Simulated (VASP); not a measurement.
HfSnO4: single point with PBE

Crystal: HfSnO4.

```
Hf Sn O
1.0
    -3.72996   -0.00975   -0.33689
    -0.50078   -0.13390   -5.54034
    -0.00594   -7.11039   -0.17281
Hf Sn O
2 2 8
Direct
  0.43508 0.48717 0.75532
  0.43501 0.48721 0.25533
  0.06612 0.01134 0.98560
  0.06612 0.01130 0.48563
  0.98506 0.32734 0.76448
  0.98500 0.32741 0.26455
  0.51694 0.17869 0.00374
  0.51697 0.17864 0.50374
  0.47303 0.66187 0.99783
  0.47296 0.66186 0.49783
  0.02386 0.83356 0.74299
  0.02384 0.83362 0.24296
```

```
Program                : VASP 6.6.1
Task                   : single point
Functional             : PBE
Potentials or basis    : VASP PAW PBE potentials, release 64 (Hf_pv, Sn_d, O)
Cutoff                 : 520 eV
k mesh                 : 4 × 4 × 2
Occupations            : gaussian, width 0.1 eV
Spin                   : no spin polarisation
Dipole correction      : no
Further INCAR settings : ALGO = Normal; EDIFF = 1e-07; NBANDS = 60
```

| Item | Value |
| --- | --- |
| Pressure | -1.0 GPa |
| Largest force | 0.154 eV/Å |
| Band gap on the k mesh | 2.01 eV |

Forces in eV/Å, atoms in the order of the input:
```
Hf   0.001 -0.013 -0.031
Hf   0.000 -0.011 -0.029
Sn   0.006 -0.006 -0.005
Sn   0.006 -0.004 -0.008
O    0.007  0.013 -0.116
O    0.006  0.014 -0.115
O    0.008  0.008 -0.115
O    0.009  0.007 -0.115
O    0.022 -0.004  0.153
O    0.021 -0.006  0.152
O   -0.043  0.002  0.115
O   -0.044  0.001  0.115
```

Stress tensor (GPa, compression positive):
```
-0.97  0.01  0.14
 0.01 -1.06  0.05
 0.14  0.05 -1.06
```

Levels at points of the mesh, in eV from the valence-band top:
| k point | band 46 | band 47 | band 48 | band 49 | band 50 | band 51 |
| --- | --- | --- | --- | --- | --- | --- |
| (0.00, 0.00, 0.00) | -0.42 | -0.33 | -0.14 | 2.01 | 3.92 | 5.50 |
| (0.50, 0.00, 0.00) | -0.47 | -0.36 | 0.00 | 4.16 | 4.75 | 5.57 |
| (0.00, 0.50, 0.00) | -0.82 | -0.32 | -0.26 | 3.41 | 4.35 | 5.46 |
| (0.50, 0.50, 0.00) | -0.50 | -0.47 | -0.30 | 4.42 | 5.14 | 5.55 |
| (0.00, 0.00, 0.50) | -0.48 | -0.39 | -0.39 | 3.31 | 3.31 | 5.53 |
| (0.50, 0.00, 0.50) | -0.48 | -0.22 | -0.22 | 4.16 | 4.16 | 5.77 |
| (0.00, 0.50, 0.50) | -0.65 | -0.34 | -0.34 | 3.89 | 3.89 | 5.66 |
| (0.50, 0.50, 0.50) | -0.53 | -0.30 | -0.30 | 5.11 | 5.11 | 5.62 |

Run time: 2.1 min on 1 thread of AMD EPYC 9R45 96-Core Processor (Zen 5) (shared host), peak memory 0.29 GiB.

Caveat: the k points lie up to 0.44 Å⁻¹ apart; spin-orbit coupling is left out, which moves the levels of the heavy elements. A k mesh can miss the band edges.
